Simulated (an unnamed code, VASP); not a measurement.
# HfO2: VASP beside the unnamed code

```
CELL_PARAMETERS angstrom
6.65946 0.67216 -0.64640
0.63980 5.67260 -0.16974
-0.66301 -0.18557 5.67275
ATOMIC_POSITIONS crystal
Hf 0.87044 0.75759 0.24553
Hf 0.84140 0.20025 0.83933
Hf 0.30795 0.35413 0.64871
Hf 0.33600 0.94869 0.09036
Hf 0.58873 0.75489 0.64512
O 0.08909 0.49994 0.39101
O 0.15531 0.22144 0.86024
O 0.35853 0.03543 0.45861
O 0.81855 0.56842 0.92648
O 0.02189 0.96970 0.11184
O 0.58802 0.05678 0.94570
O 0.58678 0.69959 0.27718
O 0.59103 0.38684 0.58947
O 0.83109 0.92883 0.58625
O 0.34668 0.69533 0.81953
```

Alike in both runs: functional PBE; k mesh 3 × 3 × 3; occupations gaussian, width 0.1 eV; no spin polarisation.

The unnamed code relaxed the structure, and its values are those at the end. VASP's run is a single point on that final structure, the one shown.

```csv
,VASP,unnamed code
version,VASP 6.6.1,unnamed code
potentials or method,"VASP PAW PBE potentials, release 64 (Hf_pv, O)","scalar-relativistic, plane waves, PAW"
plane-wave cutoff (eV),520,420
valence electrons in the cell,110,190
```

|  | VASP | unnamed code | unnamed code less VASP |
| --- | --- | --- | --- |
| gap on the k mesh at the Fermi level (eV) | 3.98 | 4.01 | +0.024 |
| least direct gap on the mesh (eV) | 3.98 | 4.01 | +0.024 |
| rms of the force components (eV/Å) | 0.041 | 0.008 | -0.0335 |

VASP's potentials hold 110 valence electrons a cell and the unnamed code's 190, so a difference there can come from the potentials and not from the codes.

Neither program's run includes spin-orbit coupling.

Time and hardware:

- unnamed code: 42 s of wall time on 2 threads of an Intel Xeon at 2.7 GHz, started by `dft run input.yaml --threads 2 --pin off --max-ram 5120MiB --backend cpu --events-out ev --progress --plain --runs-dir out`.

Each time is that of a single run on a shared host, so it is rough. The unnamed code's time covers its whole relaxation, of 2 steps. The unnamed code was a development build.
